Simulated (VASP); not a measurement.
# Zr9N8 (a cell with a defect) in VASP: a series of runs

The runs below take Zr9N8 (a cell with a defect) through single point, with PBEsol.

Everything below comes from runs of VASP 6.6.1. Logs are shortened: lines on timing, memory, paths and dates and some standing lists are left out, and cuts for length are marked.

## 1. The cell of the first run

The cell holds a defect, 17 atoms: a = 6.416 Å, b = 6.416 Å, c = 6.416 Å, α = 60.00°, β = 60.00°, γ = 60.00°.

## 2. Single point, PBEsol

Input file INCAR:

```
PREC = Accurate
ENCUT = 520
EDIFF = 1E-6
ISMEAR = -1
SIGMA = 0.05
LREAL = Auto
LASPH = T
NELM = 60
ALGO = Normal
ISIF = 2
LWAVE = F
LCHARG = F
GGA = PS
NBANDS = 88
```

Input file KPOINTS:

```
Automatic mesh
0
Gamma
  3 3 3
```

Input file POSCAR:

```
Zr9N8
1.0
    0.0000000000      4.5370000000      4.5370000000
    4.5370000000      0.0000000000      4.5370000000
    4.5370000000      4.5370000000      0.0000000000
Zr N
9 8
Direct
   -0.0181066784     -0.0239034604      0.0617698920
   -0.0113180516     -0.0287965616      0.5038902358
    0.0138417456      0.4953052678     -0.0108662112
   -0.0403129821      0.6322239365      0.4657923738
    0.5147233855     -0.0327529204      0.0132245978
    0.5365439718     -0.0526559400      0.5267577695
    0.4894203218      0.4842847697      0.0163544192
    0.4881970465      0.4835684373      0.5129490853
    0.0870949967      0.2246528543      0.5960216002
    0.2669274851      0.2228014106      0.2372603042
    0.2826537359      0.1645801190      0.8056204540
    0.2819484241      0.7252589817      0.2453383293
    0.2629380648      0.7377452061      0.7412717655
    0.7429027992      0.2670817721      0.2324774080
    0.7051796341      0.2511791933      0.7670927926
    0.7321247520      0.6702115936      0.2875137756
    0.7566453604      0.7236279480      0.8003306149
```

Potentials or basis: VASP PAW PBE potentials, release 64 (Zr_sv, N).

Run with:

```
cat potpaw_PBE.64/Zr_sv/POTCAR potpaw_PBE.64/N/POTCAR > POTCAR
mpirun -np 1 vasp_std > vasp.out
```

OUTCAR:

```text
PREC = Accurate
   ENCUT = 520
   EDIFF = 1E-6
   ISMEAR = -1
   LREAL = Auto
   LASPH = T
   NELM = 60
   ISIF = 2
   GGA = PS

 ion  position               nearest neighbor table
   1  0.982  0.976  0.062-  14 2.13  12 2.23  11 2.25   4 2.42   9 2.49  13 2.55  16 2.55  15 2.59
                             2 2.84   6 2.92   5 3.19   7 3.22   7 3.22   3 3.22   3 3.24   5 3.25
   2  0.989  0.971  0.504-  17 2.21  12 2.30  13 2.33  14 2.36   9 2.40  10 2.41   4 2.41  15 2.47
                             1 2.84   6 2.91   3 3.09   5 3.16   8 3.17   8 3.25   5 3.27   3 3.34
   3  0.014  0.495  0.989-  17 2.04  16 2.20  13 2.23  14 2.27  10 2.28  11 2.38   8 3.05   2 3.09
                             7 3.11   5 3.12   4 3.17   1 3.22   1 3.24   5 3.30   7 3.32   2 3.34
   4  0.960  0.632  0.466-  12 2.02  17 2.08  16 2.13   9 2.14   2 2.41   1 2.42   6 2.42   8 3.16
                             3 3.17   7 3.24   7 3.37   3 3.40   8 3.44
   5  0.515  0.967  0.013-  11 2.00  17 2.08  12 2.15  15 2.17  10 2.18  16 2.26   6 3.12   3 3.12
                             8 3.16   2 3.16   7 3.17   1 3.19   1 3.25   7 3.25   8 3.26   2 3.27
   6  0.537  0.947  0.527-  13 2.21  17 2.25  11 2.26  16 2.38   4 2.42  14 2.42   9 2.46  10 2.54
                             2 2.91   1 2.92   7 3.07   5 3.12   8 3.19   8 3.26   5 3.30   7 3.37
   7  0.489  0.484  0.016-  14 2.14  12 2.14  15 2.20  10 2.20  13 2.28  17 2.31   6 3.07   3 3.11
                             5 3.17   8 3.18   1 3.22   1 3.22   8 3.24   4 3.24   5 3.25   3 3.32
   8  0.488  0.484  0.513-  16 1.96  15 2.14  12 2.16  13 2.19  14 2.26  11 2.42   3 3.05   5 3.16
                             4 3.16   2 3.17   7 3.18   6 3.19   7 3.24   2 3.25   6 3.26   5 3.26
   9  0.087  0.225  0.596-  10 2.00  11 2.05  15 2.08   4 2.14   2 2.40   6 2.46   1 2.49  13 2.55
                             8 3.42   7 3.43   3 3.46   7 3.54   8 3.55   3 3.56   5 3.90
  10  0.267  0.223  0.237-   9 2.00   5 2.18   7 2.20   3 2.28   2 2.41   6 2.54
  11  0.283  0.165  0.806-   5 2.00   9 2.05   1 2.25   6 2.26   3 2.38   8 2.42
  12  0.282  0.725  0.245-   4 2.02   7 2.14   5 2.15   8 2.16   1 2.23   2 2.30
  13  0.263  0.738  0.741-   8 2.19   6 2.21   3 2.23   7 2.28   2 2.33   1 2.55   9 2.55
  14  0.743  0.267  0.232-   1 2.13   7 2.14   8 2.26   3 2.27   2 2.36   6 2.42
  15  0.705  0.251  0.767-   9 2.08   8 2.14   5 2.17   7 2.20   2 2.47   1 2.59
  16  0.732  0.670  0.288-   8 1.96   4 2.13   3 2.20   5 2.26   6 2.38   1 2.55
  17  0.757  0.724  0.800-   3 2.04   5 2.08   4 2.08   2 2.21   6 2.25   7 2.31

  LATTYP: Found a face centered cubic cell.
 ALAT       =     9.0740000000

  Lattice vectors:

 A1 = (   0.0000000000,   4.5370000000,   4.5370000000)
 A2 = (   4.5370000000,   0.0000000000,   4.5370000000)
 A3 = (   4.5370000000,   4.5370000000,   0.0000000000)

Analysis of symmetry for initial positions (statically):
=====================================================================
 Subroutine PRICEL returns:
 Original cell was already a primitive cell.

 Routine SETGRP: Setting up the symmetry group for a
 face centered cubic supercell.

 Subroutine GETGRP returns: Found  1 space group operations
 (whereof  1 operations were pure point group operations)
 out of a pool of 48 trial point group operations.

The static configuration has the point symmetry C_1 .

Analysis of symmetry for dynamics (positions and initial velocities):
=====================================================================
 Subroutine PRICEL returns:
 Original cell was already a primitive cell.

 Routine SETGRP: Setting up the symmetry group for a
 face centered cubic supercell.

 Subroutine GETGRP returns: Found  1 space group operations
 (whereof  1 operations were pure point group operations)
 out of a pool of 48 trial point group operations.

The dynamic configuration has the point symmetry C_1 .

 Subroutine INISYM returns: Found  1 space group operations
 (whereof  1 operations are pure point group operations),
 and found     1 'primitive' translations

----------------------------------------------------------------------------------------

                                     Primitive cell

  volume of cell :     186.7826

  direct lattice vectors                    reciprocal lattice vectors
     0.000000000  4.537000000  4.537000000    -0.110204981  0.110204981  0.110204981
     4.537000000  0.000000000  4.537000000     0.110204981 -0.110204981  0.110204981
     4.537000000  4.537000000  0.000000000     0.110204981  0.110204981 -0.110204981

  length of vectors
[... 54 lines left out ...]
     0.036734994  0.036734994 -0.036734994     0.000000000  0.000000000  0.333333333

  Length of vectors
     0.063626876  0.063626876  0.063626876

  Shift w.r.t. Gamma in fractional coordinates (k-lattice)
     0.000000000  0.000000000  0.000000000

 Subroutine IBZKPT returns following result:
 ===========================================

 Found     14 irreducible k-points:

 Following reciprocal coordinates:
            Coordinates               Weight
  0.000000  0.000000  0.000000      1.000000
  0.333333  0.000000  0.000000      2.000000
  0.000000  0.333333  0.000000      2.000000
  0.000000  0.000000  0.333333      2.000000
  0.333333  0.333333  0.333333      2.000000
  0.333333  0.333333  0.000000      2.000000
  0.000000  0.333333  0.333333      2.000000
  0.333333  0.000000  0.333333      2.000000
 -0.333333  0.333333  0.000000      2.000000
  0.000000 -0.333333  0.333333      2.000000
  0.333333  0.000000 -0.333333      2.000000
  0.333333  0.333333 -0.333333      2.000000
 -0.333333  0.333333 -0.333333      2.000000
  0.333333 -0.333333 -0.333333      2.000000
   k-points           NKPTS =     14   k-points in BZ     NKDIM =     14   number of bands    NBANDS=     88
   number of dos      NEDOS =    301   number of ions     NIONS =     17
   total plane-waves  NPLWV = 110592
   dimension x,y,z NGX =    48 NGY =   48 NGZ =   48
   dimension x,y,z NGXF=    96 NGYF=   96 NGZF=   96
   ions per type =               9   8
   NGX,Y,Z   is equivalent  to a cutoff of  12.44, 12.44, 12.44 a.u.
   NGXF,Y,Z  is equivalent  to a cutoff of  24.87, 24.87, 24.87 a.u.
 SYSTEM =  unknown system
   PREC   = accura    normal or accurate (medium, high low for compatibility)
   ISTART =      0    job   : 0-new  1-cont  2-samecut
   ICHARG =      2    charge: 1-file 2-atom 10-const
   ISPIN  =      1    spin polarized calculation?
   LNONCOLLINEAR =      F non collinear calculations
   LSORBIT =      F    spin-orbit coupling
   LASPH  =      T    aspherical Exc in radial PAW
   ENCUT  =  520.0 eV  38.22 Ry    6.18 a.u.  11.93 11.93 11.93*2*pi/ulx,y,z
   NELM   =     60;   NELMIN=  2; NELMDL= -5     # of ELM steps
   EDIFF  = 0.1E-05   stopping-criterion for ELM
   LREAL  =      T    real-space projection
   EDIFFG = 0.1E-04   stopping-criterion for IOM
   NSW    =      0    number of steps for IOM
   IBRION =     -1    ionic relax: 0-MD 1-quasi-New 2-CG
   NFREE  =      0    steps in history (QN), initial steepest desc. (CG)
   ISIF   =      2    stress and relaxation
   ISYM   =      2    0-nonsym 1-usesym 2-fastsym
   POTIM  = 0.5000    time-step for ionic-motion
   TEBEG  =    0.0;   TEEND  =   0.0 temperature during run
   PSTRESS=    0.0 pullay stress
   NELECT =     148.0000    total number of electrons
   NUPDOWN=      -1.0000    fix difference up-down
   EMIN   =  10.00;   EMAX   =-10.00  energy-range for DOS
   EFERMI =   0.00;   METHOD = LEGACY
   ISMEAR =    -1;   SIGMA  =   0.05  broadening in eV -4-tet -1-fermi 0-gaus
   EFERMI_NEDOS =   21; number of points for ismear=-14 and -15
   IALGO  =     38    algorithm
   IMIX   =      4    mixing-type and parameters
     AMIX     =   0.40;   BMIX     =  1.00
     AMIX_MAG =   1.60;   BMIX_MAG =  1.00
  volume/ion in A,a.u.               =      10.99        74.15
  Fermi-wavevector in a.u.,A,eV,Ry     =   1.514898  2.862741 31.224213  2.294915
  Thomas-Fermi vector in A             =   2.624494
   LORBIT       =      0    0 simple, 1 ext, 2 COOP (PROOUT), +10 PAW based schemes
   GGA     = PS    functional components
   LHFCALC =     F    Hartree Fock is set to
   AEXX    =    0.0000 exact exchange contribution
   IVDW    =     0    specifies the selected vdW correction
   LEPSILON=     F    determine dielectric tensor
   LRPA    =     F    only Hartree local field effects (RPA)
 non-spin polarized calculation
  energy-cutoff  :      520.00
  volume of cell :      186.78
 maximum number of plane-waves:      5032
   NGX = 23   NGY = 23   NGZ = 23

 number of electron     148.0000000 magnetization

 Free energy of the ion-electron system (eV)
  ---------------------------------------------------
  ext. energy  EPLUGINS =         0.00000000
  ---------------------------------------------------
  free energy    TOTEN  =      -165.00936829 eV

  energy without entropy =     -164.96548203  energy(sigma->0) =     -164.98742516

 E-fermi :  13.1761     XC(G=0): -13.2299

 val. band max:       13.1469716870   @ k =  -0.3333   0.3333  -0.3333
 cond. band min:      13.1901947643   @ k =   0.3333   0.0000   0.0000
 fundamental gap:      0.0432230774
 Fermi energy:        13.1761492229

 k-point     1 :       0.0000    0.0000    0.0000
  band No.  band energies     occupation
      1     -36.1625      2.00000
      2     -35.9488      2.00000
      3     -35.8263      2.00000
      4     -35.6682      2.00000
      5     -35.4957      2.00000
      6     -35.4501      2.00000
[... 1235 lines left out ...]
     85      16.1262      0.00000
     86      16.3186      0.00000
 [bands above 86 left out]

------------------------ aborting loop because EDIFF is reached ----------------------------------------

  FORCE on cell =-STRESS in cart. coord.  units (eV):
  Direction    XX          YY          ZZ          XY          YZ          ZX
  --------------------------------------------------------------------------------------
  -------------------------------------------------------------------------------------
  Total       54.8868239     58.8187403     55.7275337     -3.4321141     -2.9361900      3.4032009
  in kB      470.8063905    504.5334538    478.0178037    -29.4398756    -25.1859541     29.1918648
  external PRESSURE =     484.4525493 kB  Pullay stress =       0.0000000 kB

 VOLUME and BASIS-vectors are now :
 -----------------------------------------------------------------------------
  energy-cutoff  :      520.00
  volume of cell :      186.78
      direct lattice vectors                 reciprocal lattice vectors
     0.000000000  4.537000000  4.537000000    -0.110204981  0.110204981  0.110204981
     4.537000000  0.000000000  4.537000000     0.110204981 -0.110204981  0.110204981
     4.537000000  4.537000000  0.000000000     0.110204981  0.110204981 -0.110204981

 POSITION                                       TOTAL-FORCE (eV/Angst)
 -----------------------------------------------------------------------------------
      4.70880      4.73510      8.88340        -2.213853     -1.728620      0.514996
      6.69250      6.77180      8.89200         0.322542     -0.183897      1.218628
      6.73490      4.55050      2.31000        -0.663398      1.589619     -1.523292
      4.98170      6.46740      7.22250        -1.628296      0.752011     -2.520075
      4.44840      2.39530      6.72370         1.675374      0.888767      0.269805
      6.68800      4.82420      6.73240         0.255118     -1.664987      0.178664
[... 9 lines left out ...]
      4.34520      4.62610      6.36240         0.867561     -0.985993      4.467068
      6.91420      7.06400      6.71600         0.310202     -2.120597     -0.807958
 -----------------------------------------------------------------------------------
    total drift:                                0.000754      0.000604     -0.000404

  FREE ENERGIE OF THE ION-ELECTRON SYSTEM (eV)
  ---------------------------------------------------
  free  energy   TOTEN  =      -165.0093682926 eV

  energy  without entropy=     -164.9654820336  energy(sigma->0) =     -164.98742516
```

It took 7.5 min on 1 thread of Intel Xeon Platinum 8488C (Sapphire Rapids), shared host; peak memory 0.39 GiB.

Results:

```yaml
Free_energy: -165.0094 eV
Pressure: 48.4 GPa
Largest_force: 4.656 eV/Å
Band_gap_on_the_k_mesh: zero (bands 74 and 75 overlap by 0.17 eV)
```

Forces in eV/Å, atoms in the order of the input:
```
Zr  -2.214 -1.729  0.515
Zr   0.323 -0.184  1.219
Zr  -0.663  1.590 -1.523
Zr  -1.628  0.752 -2.520
Zr   1.675  0.889  0.270
Zr   0.255 -1.665  0.179
Zr  -0.916  0.248  0.165
Zr  -0.998  0.116 -2.574
Zr   1.215  1.015 -0.122
N   -1.153 -0.219  0.254
N    0.959 -0.697  1.027
N    0.765 -0.432  1.712
N    1.545  0.184 -0.277
N    0.123  1.898 -1.448
N   -0.465  1.341 -0.534
N    0.868 -0.986  4.467
N    0.310 -2.121 -0.808
```

Caveat: the k points lie up to 0.40 Å⁻¹ apart; the atoms stand as in a frame of molecular dynamics; the PAW data sets were made with another functional, which shifts forces and pressure a little.

## 3. Single point, PBEsol

Input file INCAR:

```
  PREC = Accurate
  ENCUT = 520
  EDIFF = 1E-6
  ISMEAR = -1
  SIGMA = 0.05
  LREAL = Auto
  LASPH = True
  NELM = 100
  ALGO = Normal
  ISIF = 2
  LWAVE = False
  LCHARG = True
  GGA = PS
  LELF = True
  LVHAR = True
  NBANDS = 88
```

KPOINTS is that of step 2.

Input file POSCAR:

```
Zr9N8
1.0
    0.0000000000      4.5370000000      4.5370000000
    4.5370000000      0.0000000000      4.5370000000
    4.5370000000      4.5370000000      0.0000000000
Zr N
9 8
Direct
    0.0039343178     -0.0503967379      0.0355631475
   -0.0221071192     -0.0380868415      0.5151421644
    0.0063257659      0.4872603042     -0.0082433326
   -0.0224707957      0.6076592462      0.4712034384
    0.5056424950     -0.0228344721      0.0191095438
    0.5371721402     -0.0627617368      0.5089817060
    0.4814525017      0.4686687238      0.0110094776
    0.4726912056      0.5132466387      0.5036808464
    0.1111637646      0.2081882301      0.6082102711
    0.2290720741      0.2158474763      0.2459113952
    0.2555763721      0.2500000000      0.7999889795
    0.2530306370      0.7482256998      0.2611858056
    0.2592131364      0.7337998678      0.7582874146
    0.7496804056      0.2207405775      0.2736389685
    0.7273859378      0.2380537800      0.7464293586
    0.7392770553      0.7121886709      0.2664976857
    0.7170046286      0.7553780031      0.7995702006
```

Potentials or basis: VASP PAW PBE potentials, release 64 (Zr_sv, N).

Run with:

```
cat potpaw_PBE.64/Zr_sv/POTCAR potpaw_PBE.64/N/POTCAR > POTCAR
mpirun -np 1 vasp_std > vasp.out
```

Run time: 8.2 min. Hardware: 1 thread of Intel Xeon Platinum 8488C (Sapphire Rapids), shared host; peak memory 0.4 GiB.

The run converged. Its results:

```yaml
Free_energy: -164.5500 eV
Pressure: 49.4 GPa
Largest_force: 4.263 eV/Å
Band_gap_on_the_k_mesh: zero (bands 74 and 75 overlap by 0.19 eV)
```

Forces on the atoms (eV/Å):
```
Zr   2.383  0.538 -1.827
Zr   2.131 -0.132  2.277
Zr   2.930  0.235 -1.569
Zr   1.440 -2.547 -3.056
Zr   1.118 -0.775  0.035
Zr   0.160  0.594  2.135
Zr   0.843  2.292  1.259
Zr  -2.183  2.518 -1.015
Zr  -0.998 -0.609 -1.485
N   -0.664  0.547  1.466
N   -2.691  0.748 -0.241
N   -2.282 -0.123  3.598
N    0.293 -1.130 -0.708
N    0.000 -1.621  0.263
N    0.798  0.810 -0.774
N   -0.403 -0.922  0.892
N   -2.875 -0.424 -1.250
```

Stress tensor (GPa, compression positive):
```
53.33 -3.68  4.34
-3.68 47.20 -3.78
 4.34 -3.78 47.56
```

Levels at points of the mesh, in eV from the Fermi level:
```tsv
k point	band 70	band 71	band 72	band 73	band 74	band 75	band 76	band 77	band 78	band 79
(0.00, 0.00, 0.00)	-2.77	-2.37	-0.66	-0.49	-0.20	-0.17	0.46	0.88	1.60	1.66
```

Caveat: the k points lie up to 0.40 Å⁻¹ apart; the atoms stand as in a frame of molecular dynamics; the PAW data sets were made with another functional, which shifts forces and pressure a little.

## 4. Single point, PBEsol

Input file INCAR:

```
PREC = Accurate ; ENCUT = 520
EDIFF = 1E-6 ; ISMEAR = -1
SIGMA = 0.05 ; LREAL = Auto
LASPH = True ; NELM = 80
ALGO = Normal ; ISIF = 2
LWAVE = False ; LCHARG = True
GGA = PS ; LELF = True
LVHAR = True ; NBANDS = 88
```

Input file KPOINTS:

```
regular mesh
0
Gamma
  3 3 3
```

Input file POSCAR:

```
Zr9N8
1.0
    0.0000000000      4.5370000000      4.5370000000
    4.5370000000      0.0000000000      4.5370000000
    4.5370000000      4.5370000000      0.0000000000
Zr N
9 8
Direct
   -0.0155168614     -0.0472999780      0.0560061715
   -0.0335574168     -0.0217654838      0.5104584527
   -0.0478950849      0.4882741900      0.0389464404
   -0.0540335023      0.5964403791      0.4873594886
    0.5002534715      0.0035375799      0.0022151201
    0.5503967379     -0.0275622658      0.4954264933
    0.4698479171      0.4696495482      0.0242450959
    0.5105466167      0.4678532070      0.4951179193
    0.1280030857      0.1730108001      0.6011571523
    0.2420432004      0.2552237161      0.2273418559
    0.2308463743      0.2215009918      0.8237491735
    0.2372823452      0.7473330395      0.2692417897
    0.2082212916      0.7517743002      0.7544192197
    0.7055984130      0.2386378664      0.2595547719
    0.7292924840      0.2308573948      0.7480934538
    0.6772867534      0.7913709500      0.2529314525
    0.6818051576      0.7217214018      0.8222283447
```

Run with:

```
cat potpaw_PBE.64/Zr_sv/POTCAR potpaw_PBE.64/N/POTCAR > POTCAR
mpirun -np 1 vasp_std > vasp.out
```

It took 7.5 min on 1 thread of Intel Xeon Platinum 8488C (Sapphire Rapids), shared host; peak memory 0.39 GiB.

It converged, with:

```yaml
Free_energy: -163.4391 eV
Pressure: 50.5 GPa
Largest_force: 5.376 eV/Å
Band_gap_on_the_k_mesh: zero (bands 74 and 75 overlap by 0.08 eV)
```

Forces in eV/Å, atoms in the order of the input:
```
Zr   0.318 -1.020  0.380
Zr  -0.921 -0.692 -2.014
Zr  -0.981 -0.217  0.917
Zr   0.289 -0.605 -1.926
Zr  -0.482 -2.334 -2.724
Zr   0.768  2.257 -3.061
Zr   0.999 -1.365  2.560
Zr   3.756 -1.773 -1.035
Zr   2.397 -1.237 -0.767
N   -1.313 -0.563 -1.303
N   -0.141 -1.241  1.305
N   -1.555  0.822  1.517
N   -0.044  1.481  0.114
N   -0.920  1.019  4.107
N    1.906  0.981  0.460
N   -3.254  4.082 -1.286
N   -0.824  0.405  2.759
```

Stress tensor (GPa, compression positive):
```
48.25 -0.14 -0.55
-0.14 52.32 -0.53
-0.55 -0.53 50.94
```

Levels at points of the mesh, in eV from the Fermi level:
| k point | band 71 | band 72 | band 73 | band 74 | band 75 | band 76 | band 77 | band 78 |
| --- | --- | --- | --- | --- | --- | --- | --- | --- |
| (0.00, 0.00, 0.00) | -2.26 | -0.81 | -0.22 | 0.01 | 0.11 | 0.29 | 0.78 | 1.47 |

Caveat: the k points lie up to 0.40 Å⁻¹ apart; the atoms stand as in a frame of molecular dynamics; the PAW data sets were made with another functional, which shifts forces and pressure a little.

## 5. The runs side by side

```csv
cell,gap on the mesh (eV),pressure (GPa),largest force (eV/Å)
"as given, atomic positions A",none,48.4,4.66
"as given, atomic positions B",none,49.4,4.26
"as given, atomic positions C",none,50.5,5.38
```

Alike in all rows: task single point; level PBEsol; potentials or basis VASP PAW PBE potentials, release 64 (Zr_sv, N); no spin polarisation; k mesh 3 × 3 × 3; cutoff (eV) 520; smearing fermi-dirac 0.05 eV.

Caveats: all runs use coarse meshes; the atoms stand as in a frame of molecular dynamics; the PAW data sets were made with another functional, which shifts forces and pressure a little.

Total energies depend on the potentials used, so only differences within one code and one set of settings carry meaning.

The gap in the log of VASP goes by the Fermi energy; the results here count the filled bands.